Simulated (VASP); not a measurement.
# Re (Fm-3m) in VASP: further runs

Runs on Re. Level: r2SCAN. Tasks: single point.

Everything below comes from runs of VASP 6.6.1. Logs are shortened: lines on timing, memory, paths and dates and some standing lists are left out, and cuts for length are marked.

## Step 1: The cell of the first run

It takes space group Fm-3m (No. 225, cubic). Conventional cell: a = 3.814 Å, b = 3.814 Å, c = 3.814 Å, α = 90.00°, β = 90.00°, γ = 90.00°. Re (site symmetry m-3m) has 12 Re at 2.70 Å within 3.6 Å.

This isn't the form of Re at room conditions, which is hcp.

## Step 2: Single point, r2SCAN (13.87 Å³/atom)

POSCAR

```
Re
1.0
    0.0000000000      1.9069823697      1.9069823697
    1.9069823697      0.0000000000      1.9069823697
    1.9069823697      1.9069823697      0.0000000000
Re
1
Direct
    0.0000000000      0.0000000000      0.0000000000
```

INCAR.step1

```
ALGO = Normal
EDIFF = 1E-4
ENCUT = 520
GGA = PE
ISMEAR = 0
LASPH = True
LCHARG = False
LREAL = False
LWAVE = True
NBANDS = 10
NELM = 80
PREC = Accurate
SIGMA = 0.1
```

INCAR.step2

```
ALGO = Normal
EDIFF = 1E-6
ENCUT = 520
ISIF = 2
ISMEAR = 0
ISTART = 1
LASPH = True
LCHARG = False
LMIXTAU = True
LREAL = False
LWAVE = False
METAGGA = R2SCAN
NBANDS = 10
NELM = 80
PREC = Accurate
SIGMA = 0.1
```

KPOINTS

```
k-points
0
Gamma
  18 18 18
```

Potentials or basis: VASP PAW PBE potentials, release 64 (Re).

Command:

```console
$ cat potpaw_PBE.64/Re/POTCAR > POTCAR
$ cp INCAR.step1 INCAR
$ mpirun -np 1 vasp_std > vasp.out
$ cp INCAR.step2 INCAR
$ mpirun -np 1 vasp_std > vasp.out
```

OUTCAR:

```text
EDIFF = 1E-6
   ENCUT = 520
   ISIF = 2
   ISMEAR = 0
   ISTART = 1
   LASPH = True
   LREAL = False
   METAGGA = R2SCAN
   NELM = 80
   PREC = Accurate

 ion  position               nearest neighbor table
   1  0.000  0.000  0.000-

  LATTYP: Found a face centered cubic cell.
 ALAT       =     3.8139647394

  Lattice vectors:

 A1 = (   0.0000000000,   1.9069823697,   1.9069823697)
 A2 = (   1.9069823697,   0.0000000000,   1.9069823697)
 A3 = (   1.9069823697,   1.9069823697,   0.0000000000)

Analysis of symmetry for initial positions (statically):
=====================================================================
 Subroutine PRICEL returns:
 Original cell was already a primitive cell.

 Routine SETGRP: Setting up the symmetry group for a
 face centered cubic supercell.

 Subroutine GETGRP returns: Found 48 space group operations
 (whereof 48 operations were pure point group operations)
 out of a pool of 48 trial point group operations.

The static configuration has the point symmetry O_h .

Analysis of symmetry for dynamics (positions and initial velocities):
=====================================================================
 Subroutine PRICEL returns:
 Original cell was already a primitive cell.

 Routine SETGRP: Setting up the symmetry group for a
 face centered cubic supercell.

 Subroutine GETGRP returns: Found 48 space group operations
 (whereof 48 operations were pure point group operations)
 out of a pool of 48 trial point group operations.

The dynamic configuration has the point symmetry O_h .

 Subroutine INISYM returns: Found 48 space group operations
 (whereof 48 operations are pure point group operations),
 and found     1 'primitive' translations

----------------------------------------------------------------------------------------

                                     Primitive cell

  volume of cell :      13.8698

  direct lattice vectors                    reciprocal lattice vectors
     0.000000000  1.906982370  1.906982370    -0.262194348  0.262194348  0.262194348
     1.906982370  0.000000000  1.906982370     0.262194348 -0.262194348  0.262194348
     1.906982370  1.906982370  0.000000000     0.262194348  0.262194348 -0.262194348

  length of vectors
     2.696880330  2.696880330  2.696880330     0.454133933  0.454133933  0.454133933

  position of ions in fractional coordinates (direct lattice)
     0.000000000  0.000000000  0.000000000

  ion indices of the primitive-cell ions
   primitive index   ion index
                 1           1

----------------------------------------------------------------------------------------

 KPOINTS: k-points

Automatic generation of k-mesh.
 Grid dimensions read from file:
 generate k-points for:   18   18   18

 Generating k-lattice:

  Cartesian coordinates                     Fractional coordinates (reciprocal lattice)
    -0.014566353  0.014566353  0.014566353     0.055555556  0.000000000  0.000000000
     0.014566353 -0.014566353  0.014566353     0.000000000  0.055555556  0.000000000
     0.014566353  0.014566353 -0.014566353     0.000000000  0.000000000  0.055555556

  Length of vectors
     0.025229663  0.025229663  0.025229663

  Shift w.r.t. Gamma in fractional coordinates (k-lattice)
     0.000000000  0.000000000  0.000000000

 Subroutine IBZKPT returns following result:
 ===========================================

 Found    195 irreducible k-points:

 Following reciprocal coordinates:
            Coordinates               Weight
  0.000000  0.000000  0.000000      1.000000
  0.055556  0.000000  0.000000      8.000000
  0.111111  0.000000  0.000000      8.000000
  0.166667  0.000000  0.000000      8.000000
  0.222222  0.000000  0.000000      8.000000
  0.277778  0.000000  0.000000      8.000000
[... 16 lines left out ...]
 -0.277778  0.055556  0.000000     24.000000
 -0.222222  0.055556  0.000000     24.000000
 [... further k-points ...]
   k-points           NKPTS =    195   k-points in BZ     NKDIM =    195   number of bands    NBANDS=     10
   number of dos      NEDOS =    301   number of ions     NIONS =      1
   total plane-waves  NPLWV =   8000
   dimension x,y,z NGX =    20 NGY =   20 NGZ =   20
   dimension x,y,z NGXF=    40 NGYF=   40 NGZF=   40
   ions per type =               1
   NGX,Y,Z   is equivalent  to a cutoff of  12.33, 12.33, 12.33 a.u.
   NGXF,Y,Z  is equivalent  to a cutoff of  24.66, 24.66, 24.66 a.u.
 SYSTEM =  unknown system
   PREC   = accura    normal or accurate (medium, high low for compatibility)
   ISTART =      1    job   : 0-new  1-cont  2-samecut
   ICHARG =      0    charge: 1-file 2-atom 10-const
   ISPIN  =      1    spin polarized calculation?
   LNONCOLLINEAR =      F non collinear calculations
   LSORBIT =      F    spin-orbit coupling
   LASPH  =      T    aspherical Exc in radial PAW
   ENCUT  =  520.0 eV  38.22 Ry    6.18 a.u.   5.01  5.01  5.01*2*pi/ulx,y,z
   NELM   =     80;   NELMIN=  2; NELMDL=  0     # of ELM steps
   EDIFF  = 0.1E-05   stopping-criterion for ELM
   LREAL  =      F    real-space projection
   EDIFFG = 0.1E-04   stopping-criterion for IOM
   NSW    =      0    number of steps for IOM
   IBRION =     -1    ionic relax: 0-MD 1-quasi-New 2-CG
   NFREE  =      0    steps in history (QN), initial steepest desc. (CG)
   ISIF   =      2    stress and relaxation
   ISYM   =      2    0-nonsym 1-usesym 2-fastsym
   POTIM  = 0.5000    time-step for ionic-motion
   TEBEG  =    0.0;   TEEND  =   0.0 temperature during run
   PSTRESS=    0.0 pullay stress
   NELECT =       7.0000    total number of electrons
   NUPDOWN=      -1.0000    fix difference up-down
   EMIN   =  10.00;   EMAX   =-10.00  energy-range for DOS
   EFERMI =   0.00;   METHOD = LEGACY
   ISMEAR =     0;   SIGMA  =   0.10  broadening in eV -4-tet -1-fermi 0-gaus
   EFERMI_NEDOS =   21; number of points for ismear=-14 and -15
   IALGO  =     38    algorithm
   IMIX   =      4    mixing-type and parameters
     AMIX     =   0.40;   BMIX     =  1.00
     AMIX_MAG =   1.60;   BMIX_MAG =  1.00
  volume/ion in A,a.u.               =      13.87        93.60
  Fermi-wavevector in a.u.,A,eV,Ry     =   1.303419  2.463105 23.114965  1.698902
  Thomas-Fermi vector in A             =   2.434423
   LORBIT       =      0    0 simple, 1 ext, 2 COOP (PROOUT), +10 PAW based schemes
   METAGGA = R2SCAN    functional components
   LHFCALC =     F    Hartree Fock is set to
   AEXX    =    0.0000 exact exchange contribution
   IVDW    =     0    specifies the selected vdW correction
   LEPSILON=     F    determine dielectric tensor
   LRPA    =     F    only Hartree local field effects (RPA)
 non-spin polarized calculation
 Gauss-broadening in eV      SIGMA  =   0.10
  energy-cutoff  :      520.00
  volume of cell :       13.87
 maximum number of plane-waves:       388
   NGX =  9   NGY =  9   NGZ =  9

 number of electron       7.0000000 magnetization

 Free energy of the ion-electron system (eV)
  ---------------------------------------------------
  ext. energy  EPLUGINS =         0.00000000
  ---------------------------------------------------
  free energy    TOTEN  =       -52.31879748 eV

  energy without entropy =      -52.31502087  energy(sigma->0) =      -52.31690917

 E-fermi :   8.7416     XC(G=0): -15.3639

 val. band max:        8.7097714877   @ k =  -0.3889   0.2778   0.0556
 cond. band min:       8.7842153484   @ k =  -0.1667   0.2222   0.0556
 fundamental gap:      0.0744438608
 Fermi energy:         8.7415932624

 k-point     1 :       0.0000    0.0000    0.0000
  band No.  band energies     occupation
      1      -2.3277      2.00000
      2       6.5354      2.00000
      3       6.5354      2.00000
      4       6.5354      2.00000
      5      10.2482      0.00000
      6      10.2482      0.00000
      7      23.2934      0.00000
      8      29.7584      0.00000
      9      29.7584      0.00000
     10      29.7585      0.00000

 k-point     2 :       0.0556    0.0000    0.0000
  band No.  band energies     occupation
      1      -2.1660      2.00000
      2       6.4197      2.00000
      3       6.6121      2.00000
      4       6.6121      2.00000
      5      10.1823      0.00000
      6      10.1823      0.00000
      7      23.6136      0.00000
      8      28.9017      0.00000
      9      30.0555      0.00000
     10      30.0555      0.00000

 k-point     3 :       0.1111    0.0000    0.0000
  band No.  band energies     occupation
      1      -1.7003      2.00000
      2       6.1241      2.00000
      3       6.8132      2.00000
      4       6.8132      2.00000
      5      10.0338      0.00000
      6      10.0338      0.00000
      7      24.4786      0.00000
      8      27.3999      0.00000
      9      30.9179      0.00000
     10      30.9179      0.00000

 k-point     4 :       0.1667    0.0000    0.0000
  band No.  band energies     occupation
      1      -0.9951      2.00000
      2       5.7831      2.00000
      3       7.0382      2.00000
      4       7.0382      2.00000
      5       9.9493      0.00000
      6       9.9493      0.00000
      7      25.1375      0.00000
      8      26.5349      0.00000
      9      32.2708      0.00000
     10      32.2709      0.00000
[... 222 lines left out ...]
 k-point    22 :      -0.3333    0.0556    0.0000
  band No.  band energies     occupation
      1       1.1417      2.00000
      2       6.5812      2.00000
      3       6.6028      2.00000
      4       6.7889      2.00000
      5      11.2126      0.00000
      6      12.4255      0.00000
      7      21.9269      0.00000
      8      25.8466      0.00000
      9      32.3220      0.00000
     10      34.4971      0.00000

 k-point    23 :      -0.2778    0.0556    0.0000
  band No.  band energies     occupation
      1       0.8410      2.00000
      2       5.7711      2.00000
      3       6.8601      2.00000
      4       7.0383      2.00000
      5      10.3504      0.00000
      6      11.6159      0.00000
      7      22.9013      0.00000
      8      27.5513      0.00000
      9      33.6116      0.00000
     10      34.5578      0.00000

 k-point    24 :      -0.2222    0.0556    0.0000
  band No.  band energies     occupation
      1       0.2140      2.00000
      2       5.4516      2.00000
      3       7.0777      2.00000
      4       7.2264      2.00000
      5       9.7023      0.00000
      6      10.9034      0.00000
      7      23.9927      0.00000
      8      27.9142      0.00000
      9      33.2068      0.00000
     10      34.7908      0.00000

 [... further k-points ...]

------------------------ aborting loop because EDIFF is reached ----------------------------------------

  FORCE on cell =-STRESS in cart. coord.  units (eV):
  Direction    XX          YY          ZZ          XY          YZ          ZX
  --------------------------------------------------------------------------------------
  -------------------------------------------------------------------------------------
  Total        2.4124277      2.4124277      2.4124277     -0.0000000     -0.0000000      0.0000000
  in kB      278.6729738    278.6729738    278.6729738     -0.0000000     -0.0000000      0.0000000
  external PRESSURE =     278.6729738 kB  Pullay stress =       0.0000000 kB

 VOLUME and BASIS-vectors are now :
 -----------------------------------------------------------------------------
  energy-cutoff  :      520.00
  volume of cell :       13.87
      direct lattice vectors                 reciprocal lattice vectors
     0.000000000  1.906982370  1.906982370    -0.262194348  0.262194348  0.262194348
     1.906982370  0.000000000  1.906982370     0.262194348 -0.262194348  0.262194348
     1.906982370  1.906982370  0.000000000     0.262194348  0.262194348 -0.262194348

 POSITION                                       TOTAL-FORCE (eV/Angst)
 -----------------------------------------------------------------------------------
      0.00000      0.00000      0.00000         0.000000      0.000000      0.000000
 -----------------------------------------------------------------------------------
    total drift:                               -0.000000     -0.000000     -0.000000

  FREE ENERGIE OF THE ION-ELECTRON SYSTEM (eV)
  ---------------------------------------------------
  free  energy   TOTEN  =       -52.3187974774 eV

  energy  without entropy=      -52.3150208656  energy(sigma->0) =      -52.31690917
```

Run time: 82 s. Hardware: 1 thread of Oxide Virtual Turin-like, shared host; peak memory 0.12 GiB.

What came out:

```yaml
Free_energy: -52.3188 eV
Pressure: 27.9 GPa
Band_gap_on_the_k_mesh: zero (an odd number of electrons rules out a gap without spin polarisation)
```

Caveat: the cell stands under pressure; the PAW data sets were made with another functional, which shifts forces and pressure a little; spin-orbit coupling is left out, which moves the levels of the heavy elements.

## Step 3: Single point, r2SCAN (14.31 Å³/atom)

This run uses another cell than the first one, of 14.31 Å³/atom.

POSCAR

```
Re
1.0
    0.0000000000      1.9270573436      1.9270573436
    1.9270573436      0.0000000000      1.9270573436
    1.9270573436      1.9270573436      0.0000000000
Re
1
Direct
    0.0000000000      0.0000000000      0.0000000000
```

INCAR.step1

```
SYSTEM = Re
PREC     = Accurate       ! precision mode
ENCUT    = 520            ! plane-wave cutoff, eV
ISMEAR   = 0              ! smearing method
SIGMA    = 0.1            ! smearing width, eV
LREAL    = .FALSE.        ! projectors in reciprocal space
LASPH    = .TRUE.         ! aspherical terms in the spheres
NELM     = 80             ! most SCF steps
NBANDS   = 10             ! bands
GGA      = PE             ! functional
ALGO     = Normal         ! electronic algorithm
EDIFF    = 1E-4           ! SCF threshold, eV
LWAVE    = .TRUE.         ! write WAVECAR
LCHARG   = .FALSE.        ! write CHGCAR
```

INCAR.step2

```
SYSTEM = Re
PREC     = Accurate       ! precision mode
ENCUT    = 520            ! plane-wave cutoff, eV
EDIFF    = 1E-6           ! SCF threshold, eV
ISMEAR   = 0              ! smearing method
SIGMA    = 0.1            ! smearing width, eV
LREAL    = .FALSE.        ! projectors in reciprocal space
LASPH    = .TRUE.         ! aspherical terms in the spheres
NELM     = 80             ! most SCF steps
ALGO     = Normal         ! electronic algorithm
ISIF     = 2              ! what is computed and relaxed
LWAVE    = .FALSE.        ! write WAVECAR
LCHARG   = .FALSE.        ! write CHGCAR
METAGGA  = R2SCAN         ! meta-GGA
LMIXTAU  = .TRUE.       
NBANDS   = 10             ! bands
ISTART   = 1
```

KPOINTS

```
Automatic mesh
0
G
  18 18 18
  0 0 0
```

Potentials or basis: VASP PAW PBE potentials, release 64 (Re).

Command:

```console
$ cat potpaw_PBE.64/Re/POTCAR > POTCAR
$ cp INCAR.step1 INCAR
$ mpirun -np 1 vasp_std > vasp.out
$ cp INCAR.step2 INCAR
$ mpirun -np 1 vasp_std > vasp.out
```

Run time: 92 s. Hardware: 1 thread of Oxide Virtual Turin-like, shared host; peak memory 0.12 GiB.

Results (log left out):

| Property | Result |
| --- | --- |
| Free energy | -52.3748 eV |
| Pressure | 12.8 GPa |
| Band gap on the k mesh | zero (an odd number of electrons rules out a gap without spin polarisation) |

Levels at points of the mesh, in eV from the Fermi level:
| k point | band 1 | band 2 | band 3 | band 4 | band 5 | band 6 | band 7 | band 8 |
| --- | --- | --- | --- | --- | --- | --- | --- | --- |
| (0.00, 0.00, 0.00) | -10.84 | -2.11 | -2.11 | -2.11 | 1.44 | 1.44 | 14.53 | 20.81 |
| (0.50, 0.00, 0.00) | -7.44 | -2.28 | -2.28 | 0.16 | 4.13 | 4.13 | 10.91 | 14.04 |
| (0.50, 0.50, 0.00) | -7.39 | -6.53 | 2.97 | 4.14 | 4.89 | 4.89 | 13.15 | 13.15 |

Caveat: the cell stands under pressure; the PAW data sets were made with another functional, which shifts forces and pressure a little; spin-orbit coupling is left out, which moves the levels of the heavy elements.

The gap in the log of VASP goes by the Fermi energy; the results here count the filled bands.